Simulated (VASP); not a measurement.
Runs of VASP 6.6.1 on Si. The structure is that of space group Cmcm (No. 63), or close to it. The cells are those of the table. 

```tsv
cell	gap on the mesh (eV)	pressure (GPa)	largest force (eV/Å)
a = 3.649, b = 3.956, c = 6.365 Å, angles 90.0, 90.0, 117.5°, 4 atoms	none	0.8	0.68
a = 4.053, b = 3.754, c = 6.365 Å, angles 90.0, 90.0, 122.7°, 4 atoms	none	0.8	0.99
a = 3.582, b = 3.993, c = 6.365 Å, angles 90.0, 90.0, 116.6°, 4 atoms	none	(a)	0.88
a = 3.986, b = 3.785, c = 6.365 Å, angles 90.0, 90.0, 121.8°, 4 atoms	none	0.3	0.61
a = 3.716, b = 3.920, c = 6.365 Å, angles 90.0, 90.0, 118.3°, 4 atoms	0.07	0.3	0.47
```

Alike in all rows: task single point; level PBE; potentials or basis VASP PAW PBE potentials, release 64 (Si); no spin polarisation; k mesh 12 × 12 × 6; cutoff (eV) 520; smearing gaussian 0.05 eV.

Question: Fill in the values left out.

Answer: (a) 1.3.

Caveats: semilocal functionals underestimate gaps, and a narrow one can read as zero (at least some runs); the stress differs along the axes, from -8 to 10 GPa (at least some runs); the stress differs along the axes, from -9 to 13 GPa (at least some runs); the stress differs along the axes, from -6 to 7 GPa (at least some runs); the stress differs along the axes, from -5 to 6 GPa (at least some runs).

A k mesh can miss the band edges.

A gap of «none» marks levels without a gap at the run's occupations.

Run times: 5 timed runs behind this (PBE single point; inputs of 4 atoms) took 65 to 92 s of wall time each (median 80 s), on one MPI rank of Intel Xeon 6975P-C (Granite Rapids). Launch command: `mpirun -np 1 vasp_std > vasp.out`. The hosts were shared, so the times are rough.
